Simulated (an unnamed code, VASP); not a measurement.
MnIr: VASP beside the unnamed code

File INCAR:

```
SYSTEM = MnIr
ALGO = Normal
EDIFF = 1E-6
ENCUT = 520
GGA = CA
GGA_COMPAT = .False.
ISIF = 2
ISMEAR = 0
LASPH = .True.
LCHARG = .False.
LMAXMIX = 4
LORBIT = 11
LORBMOM = .True.
LREAL = .False.
LSORBIT = .True.
LWAVE = .False.
MAGMOM = 0 0 1.55 0 0 0
NBANDS = 34
NELM = 150
PREC = Accurate
SIGMA = 0.05
```

Contents of KPOINTS:

```
k-points
0
Gamma
  12 12 10
  0 0 0
```

File POSCAR:

```
MnIr
1.0
    2.7258980836      0.0000000000      0.0000000000
    0.0000000000      2.7258980836      0.0000000000
    0.0000000000      0.0000000000      3.6430019273
Mn Ir
1 1
Direct
    0.5000000000      0.5000000000      0.5000000000
    0.0000000000      0.0000000000      0.0000000000
```

Input for the unnamed code:

```yaml
crystal:
  lattice:
    - [2.7258980836, 0.0, 0.0]
    - [0.0, 2.7258980836, 0.0]
    - [0.0, 0.0, 3.6430019273]
  atoms:
    - { symbol: Mn, position: [0.5, 0.5, 0.5], spin: 1.55, spin_axis: [0.0, 0.0, 1.0] }
    - { symbol: Ir, position: [0.0, 0.0, 0.0] }
basis:
  ecutwfc: 420
  ecutrho_ratio: 4
kpoints:
  mp_grid: { grid: [12, 12, 10] }
hamiltonian:
  xc: lda
scf:
  occupations: { method: gaussian, width: 0.05 }
  lower_state_search: "off"
  convergence: { dr2_threshold: 1.0e-09 }
output:
  forces: true
  stress: true
  eigenvalues: true
  populations: true
magnetization:
  noncollinear: true
  spin_orbit: true
checkpoint:
  read: start.run
  write: ck
  compress: false
  write_wavefunctions: false
  write_every: 100000
```

Alike in both runs: task single point; functional LDA; k mesh 12 × 12 × 10; occupations gaussian, width 0.05 eV; non-collinear spin, spin-orbit coupling.

```csv
,VASP,unnamed code
version,VASP 6.6.1,unnamed code
potentials or method,"VASP PAW LDA potentials, release 64 (Mn_pv, Ir)","plane waves, PAW"
plane-wave cutoff (eV),520,420
valence electrons in the cell,22,32
```

|  | VASP | unnamed code | unnamed code less VASP |
| --- | --- | --- | --- |
| pressure (GPa) | -27.4 | -27.9 | -0.46 |
| traceless stress, the component that is largest in VASP (GPa) | 5.54 | 5.60 | +0.061 |
| net moment per atom (μB) | 0.60 | 0.67 | +0.071 |

LDA's correlation is that of Perdew and Zunger in VASP and of Perdew and Wang (1992) in the unnamed code. VASP's potentials hold 22 valence electrons a cell and the unnamed code's 32, so a difference there can come from the potentials and not from the codes. The unnamed code's warnings: stress scf threshold loose.

Time and hardware:

|  | VASP | unnamed code |
| --- | --- | --- |
| wall time | not given | 23 s |
| run on | 1 core | 4 threads |
| processor | Intel Xeon 6975P-C (Granite Rapids) | Arm Neoverse V1 |
| launch command | `mpirun -np 1 vasp_ncl > vasp.out` | `dft run input.yaml --threads 4 --pin off --max-ram 9216MiB --backend cpu --events-out ev --progress --plain --runs-dir out` |

Each run was timed once on a shared host, so it is rough. A run may also have computed things that aren't shown. The unnamed code was a development build.
